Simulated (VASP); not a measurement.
Runs of VASP 6.6.1 on ScRu3. The structure is that of space group Pm-3m (No. 221), or close to it. The cells are those of the table. 

```csv
task,cell,gap on the mesh (eV),pressure (GPa)
relaxation of the atoms,"atoms relaxed from a = 3.899, b = 3.899, c = 3.938 Å, 4 atoms",none,2.3
single point,"a = 3.860, b = 3.860, c = 3.938 Å, 4 atoms",none,6.8
single point,"a = 3.978, b = 3.978, c = 3.938 Å, 4 atoms",none,-5.6
single point,"a = 4.096, b = 4.096, c = 3.938 Å, 4 atoms",none,-14.5
relaxation of the atoms,"atoms relaxed from a = 3.938 Å, 4 atoms",none,-1.9
single point,"a = 3.938 Å, 4 atoms",none,-1.9
single point,"a = 4.017, b = 4.017, c = 3.938 Å, 4 atoms",none,(b)
single point,"a = 3.781, b = 3.781, c = 3.938 Å, 4 atoms",none,17.5
single point,"a = 3.899, b = 3.899, c = 3.938 Å, 4 atoms",none,(a)
```

Alike in all rows: level PBE; potentials or basis VASP PAW PBE potentials, release 64 (Ru_pv, Sc_sv); no spin polarisation; k mesh 6 × 6 × 6; cutoff (eV) 520; smearing fermi-dirac 0.05 eV.

Q: Fill in the values left out.

A: (a) 2.2; (b) -8.9.

Caveats: the cell stands under tension (at least some runs); the cell stands under pressure (at least some runs); the relaxation stopped at its first step, so nothing moved (at least some runs); the stress differs along the axes, from 13 to 20 GPa (at least some runs).

A k mesh can miss the band edges, and the runs leave out spin-orbit coupling on Ru.

A gap of «none» marks levels without a gap at the run's occupations.

Wall times with 4 atoms in the input: PBE relaxation (2 runs), 64 s to 1.8 min each; PBE single point (7 runs), 73 s to 2.5 min each. They ran on one MPI rank of Intel Xeon (Emerald Rapids) or Intel Xeon Platinum 8375C (Ice Lake). Launch command: `mpirun -np 1 vasp_std > vasp.out`. Each time covers all that its run computed. The hosts were shared with other jobs, which can slow a run.
